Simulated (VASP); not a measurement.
# Ti (P6_3/mmc) in VASP: notebook, part 2 of 2

VASP 6.6.1.

## (3) Relaxation of cell and atoms, PBE

This run uses another cell than the first one, of 17.64 Å³/atom.

The input, INCAR:

```
SYSTEM = Ti
PREC     = Accurate       ! precision mode
ENCUT    = 600            ! plane-wave cutoff, eV
EDIFF    = 1E-6           ! SCF threshold, eV
ISMEAR   = 0              ! smearing method
SIGMA    = 0.1            ! smearing width, eV
LREAL    = .FALSE.        ! projectors in reciprocal space
LASPH    = .TRUE.         ! aspherical terms in the spheres
NELM     = 100            ! most SCF steps
ALGO     = Fast           ! electronic algorithm
ISIF     = 3              ! what is computed and relaxed
LWAVE    = .FALSE.        ! write WAVECAR
LCHARG   = .FALSE.        ! write CHGCAR
GGA      = PE             ! functional
IBRION   = 2              ! ionic algorithm
NSW      = 100            ! ionic steps
EDIFFG   = -0.005         ! ionic threshold
```

The input, KPOINTS:

```
regular mesh
0
G
  18 18 10
  0 0 0
```

The input, POSCAR:

```
Ti
1.0
    2.9500000000      0.0000000000      0.0000000000
   -1.4750000000      2.5547749412      0.0000000000
    0.0000000000      0.0000000000      4.6800000000
Ti
2
Direct
    0.3333333333      0.6666666667      0.2500000000
    0.6666666667      0.3333333333      0.7500000000
```

Potentials or basis: VASP PAW PBE potentials, release 64 (Ti_sv).

Launch:

```bash
cat potpaw_PBE.64/Ti_sv/POTCAR > POTCAR
mpirun -np 1 vasp_std > vasp.out
```

OUTCAR:

```text
SYSTEM = Ti
   PREC = Accurate
   ENCUT = 600
   EDIFF = 1E-6
   ISMEAR = 0
   LREAL = .FALSE.
   LASPH = .TRUE.
   NELM = 100
   ISIF = 3
   GGA = PE
   IBRION = 2
   NSW = 100
   EDIFFG = -0.005

 ion  position               nearest neighbor table
   1  0.333  0.667  0.250-   2 2.89   2 2.89   2 2.89   2 2.89   2 2.89   2 2.89
   2  0.667  0.333  0.750-   1 2.89   1 2.89   1 2.89   1 2.89   1 2.89   1 2.89

  LATTYP: Found a hexagonal cell.
 ALAT       =     2.9500000000
 C/A-ratio  =     1.5864406780

  Lattice vectors:

 A1 = (   2.9500000000,   0.0000000000,   0.0000000000)
 A2 = (  -1.4750000000,   2.5547749412,   0.0000000000)
 A3 = (   0.0000000000,   0.0000000000,   4.6800000000)

Analysis of symmetry for initial positions (statically):
=====================================================================
 Subroutine PRICEL returns:
 Original cell was already a primitive cell.

 Routine SETGRP: Setting up the symmetry group for a
 hexagonal supercell.

 Subroutine GETGRP returns: Found 24 space group operations
 (whereof 12 operations were pure point group operations)
 out of a pool of 24 trial point group operations.

The static configuration has the point symmetry D_3d.
 The point group associated with its full space group is D_6h.

Analysis of symmetry for dynamics (positions and initial velocities):
=====================================================================
 Subroutine PRICEL returns:
 Original cell was already a primitive cell.

 Routine SETGRP: Setting up the symmetry group for a
 hexagonal supercell.

 Subroutine GETGRP returns: Found 24 space group operations
 (whereof 12 operations were pure point group operations)
 out of a pool of 24 trial point group operations.

The dynamic configuration has the point symmetry D_3d.
 The point group associated with its full space group is D_6h.

 Subroutine INISYM returns: Found 24 space group operations
 (whereof 12 operations are pure point group operations),
 and found     1 'primitive' translations

----------------------------------------------------------------------------------------

                                     Primitive cell

  volume of cell :      35.2712

  direct lattice vectors                    reciprocal lattice vectors
     2.950000000  0.000000000  0.000000000     0.338983051  0.195711956  0.000000000
    -1.475000000  2.554774941  0.000000000     0.000000000  0.391423911  0.000000000
     0.000000000  0.000000000  4.680000000     0.000000000  0.000000000  0.213675214

  length of vectors
     2.950000000  2.950000000  4.680000000     0.391423911  0.391423911  0.213675214

  position of ions in fractional coordinates (direct lattice)
     0.333333333  0.666666667  0.250000000
     0.666666667  0.333333333  0.750000000

  ion indices of the primitive-cell ions
   primitive index   ion index
                 1           1
                 2           2

----------------------------------------------------------------------------------------

 KPOINTS: regular mesh

Automatic generation of k-mesh.
[... 48 lines left out ...]
   k-points           NKPTS =    222   k-points in BZ     NKDIM =    222   number of bands    NBANDS=     16
   number of dos      NEDOS =    301   number of ions     NIONS =      2
   total plane-waves  NPLWV =  23040
   dimension x,y,z NGX =    24 NGY =   24 NGZ =   40
   dimension x,y,z NGXF=    48 NGYF=   48 NGZF=   80
   ions per type =               2
   NGX,Y,Z   is equivalent  to a cutoff of  13.53, 13.53, 14.21 a.u.
   NGXF,Y,Z  is equivalent  to a cutoff of  27.05, 27.05, 28.42 a.u.
 SYSTEM =  Ti
   PREC   = accura    normal or accurate (medium, high low for compatibility)
   ISTART =      0    job   : 0-new  1-cont  2-samecut
   ICHARG =      2    charge: 1-file 2-atom 10-const
   ISPIN  =      1    spin polarized calculation?
   LNONCOLLINEAR =      F non collinear calculations
   LSORBIT =      F    spin-orbit coupling
   LASPH  =      T    aspherical Exc in radial PAW
   ENCUT  =  600.0 eV  44.10 Ry    6.64 a.u.   5.89  5.89  9.35*2*pi/ulx,y,z
   NELM   =    100;   NELMIN=  2; NELMDL= -5     # of ELM steps
   EDIFF  = 0.1E-05   stopping-criterion for ELM
   LREAL  =      F    real-space projection
   EDIFFG = -.5E-02   stopping-criterion for IOM
   NSW    =    100    number of steps for IOM
   IBRION =      2    ionic relax: 0-MD 1-quasi-New 2-CG
   NFREE  =      1    steps in history (QN), initial steepest desc. (CG)
   ISIF   =      3    stress and relaxation
   ISYM   =      2    0-nonsym 1-usesym 2-fastsym
   POTIM  = 0.5000    time-step for ionic-motion
   TEBEG  =    0.0;   TEEND  =   0.0 temperature during run
   PSTRESS=    0.0 pullay stress
   NELECT =      24.0000    total number of electrons
   NUPDOWN=      -1.0000    fix difference up-down
   EMIN   =  10.00;   EMAX   =-10.00  energy-range for DOS
   EFERMI =   0.00;   METHOD = LEGACY
   ISMEAR =     0;   SIGMA  =   0.10  broadening in eV -4-tet -1-fermi 0-gaus
   EFERMI_NEDOS =   21; number of points for ismear=-14 and -15
   IALGO  =     68    algorithm
   IMIX   =      4    mixing-type and parameters
     AMIX     =   0.40;   BMIX     =  1.00
     AMIX_MAG =   1.60;   BMIX_MAG =  1.00
  volume/ion in A,a.u.               =      17.64       119.01
  Fermi-wavevector in a.u.,A,eV,Ry     =   1.439920  2.721055 28.209912  2.073370
  Thomas-Fermi vector in A             =   2.558722
   LORBIT       =      0    0 simple, 1 ext, 2 COOP (PROOUT), +10 PAW based schemes
   GGA     = PE    functional components
   LHFCALC =     F    Hartree Fock is set to
   AEXX    =    0.0000 exact exchange contribution
   IVDW    =     0    specifies the selected vdW correction
   LEPSILON=     F    determine dielectric tensor
   LRPA    =     F    only Hartree local field effects (RPA)
 conjugate gradient relaxation of ions
 non-spin polarized calculation
 RMM-DIIS sequential band-by-band and
 Gauss-broadening in eV      SIGMA  =   0.10
  energy-cutoff  :      600.00
  volume of cell :       35.27
 maximum number of plane-waves:      1194
 NGX is ok and might be reduce to    24

--------------------------------------- Ionic step        1  -------------------------------------------

 number of electron      23.9999997 magnetization

 Free energy of the ion-electron system (eV)
  ---------------------------------------------------
  ext. energy  EPLUGINS =         0.00000000
  ---------------------------------------------------
  free energy    TOTEN  =       -15.67368898 eV

  energy without entropy =      -15.66405917  energy(sigma->0) =      -15.66887407

------------------------ aborting loop because EDIFF is reached ----------------------------------------

  FORCE on cell =-STRESS in cart. coord.  units (eV):
  Direction    XX          YY          ZZ          XY          YZ          ZX
  --------------------------------------------------------------------------------------
  -------------------------------------------------------------------------------------
  Total       -0.3659185     -0.3659185     -0.4443767     -0.0000000      0.0000000      0.0000000
  in kB      -16.6216628    -16.6216628    -20.1855839     -0.0000000      0.0000000      0.0000000
  external PRESSURE =     -17.8096365 kB  Pullay stress =       0.0000000 kB
[... 167 lines left out ...]
--------------------------------------- Ionic step        6  -------------------------------------------

 number of electron      23.9999993 magnetization

 Free energy of the ion-electron system (eV)
  ---------------------------------------------------
  ext. energy  EPLUGINS =         0.00000000
  ---------------------------------------------------
  free energy    TOTEN  =       -15.67702628 eV

  energy without entropy =      -15.66763841  energy(sigma->0) =      -15.67233235

 E-fermi :   8.3604     XC(G=0): -11.5035

 val. band max:        8.3495908255   @ k =   0.3333   0.1667   0.4000
 cond. band min:       8.3768006111   @ k =   0.0556   0.0000   0.5000
 fundamental gap:      0.0272097855
 Fermi energy:         8.3604333649

 k-point     1 :       0.0000    0.0000    0.0000
  band No.  band energies     occupation
      1     -48.5097      2.00000
      2     -48.3716      2.00000
      3     -25.1010      2.00000
      4     -24.4543      2.00000
      5     -24.4543      2.00000
      6     -24.3884      2.00000
[... 433 lines left out ...]
      3     -24.8970      2.00000
      4     -24.7947      2.00000
      5     -24.7785      2.00000
      6     -24.6202      2.00000
[... 8 lines left out ...]
     15       9.5219      0.00000
     16      11.4608      0.00000

 [... further k-points ...]

------------------------ aborting loop because EDIFF is reached ----------------------------------------

  FORCE on cell =-STRESS in cart. coord.  units (eV):
  Direction    XX          YY          ZZ          XY          YZ          ZX
  --------------------------------------------------------------------------------------
  -------------------------------------------------------------------------------------
  Total        0.0016766      0.0016766      0.0072917      0.0000000      0.0000000      0.0000000
  in kB        0.0774306      0.0774306      0.3367565      0.0000000      0.0000000      0.0000000
  external PRESSURE =       0.1638725 kB  Pullay stress =       0.0000000 kB
[... 17 lines left out ...]
  FREE ENERGIE OF THE ION-ELECTRON SYSTEM (eV)
  ---------------------------------------------------
  free  energy   TOTEN  =       -15.6770262810 eV

  energy  without entropy=      -15.6676384144  energy(sigma->0) =      -15.67233235

 reached required accuracy - stopping structural energy minimisation
```

Run time: 6.6 min. Hardware: 1 thread of Intel Xeon 6975P-C (Granite Rapids), shared host; peak memory 0.29 GiB.

What came out:

```yaml
Free_energy: -15.6770 eV
Relaxed_volume: 17.35 Å³/atom
Relaxed_cell: a = 2.937 Å, b = 2.937 Å, c = 4.645 Å, α = 90.00°, β = 90.00°, γ = 120.00°
Space_group_after_relaxing_to_0.1_Å: P6_3/mmc (No. 194)
Energy_gained_by_relaxing: 1.7 meV/atom
Ionic_steps: 6
Pressure_after_relaxing: 0.0 GPa
Band_gap_on_the_k_mesh: zero (bands 12 and 13 overlap by 1.10 eV)
```

The path:
```
step  energy change (eV)  largest force (eV/Å)  pressure (GPa)  volume (Å³)
   1              0.0000                0.0000           -1.78        35.27
   2             -0.0016                0.0000            1.18        34.28
   3             -0.0033                0.0000           -0.01        34.70
   4             -0.0033                0.0000            0.02        34.69
   5             -0.0033                0.0000            0.02        34.69
   6             -0.0033                0.0000            0.02        34.69
```

Final structure:
```cif
data_structure
_symmetry_space_group_name_H-M 'P 1'
_symmetry_Int_Tables_number 1
_cell_length_a 2.9366
_cell_length_b 2.9366
_cell_length_c 4.6453
_cell_angle_alpha 90.000
_cell_angle_beta 90.000
_cell_angle_gamma 120.000
_cell_volume 34.69
loop_
_atom_site_label
_atom_site_type_symbol
_atom_site_fract_x
_atom_site_fract_y
_atom_site_fract_z
_atom_site_occupancy
Ti1 Ti 0.33333 0.66667 0.25000 1
Ti2 Ti 0.66667 0.33333 0.75000 1
```

The gap in the log of VASP goes by the Fermi energy; the results here count the filled bands.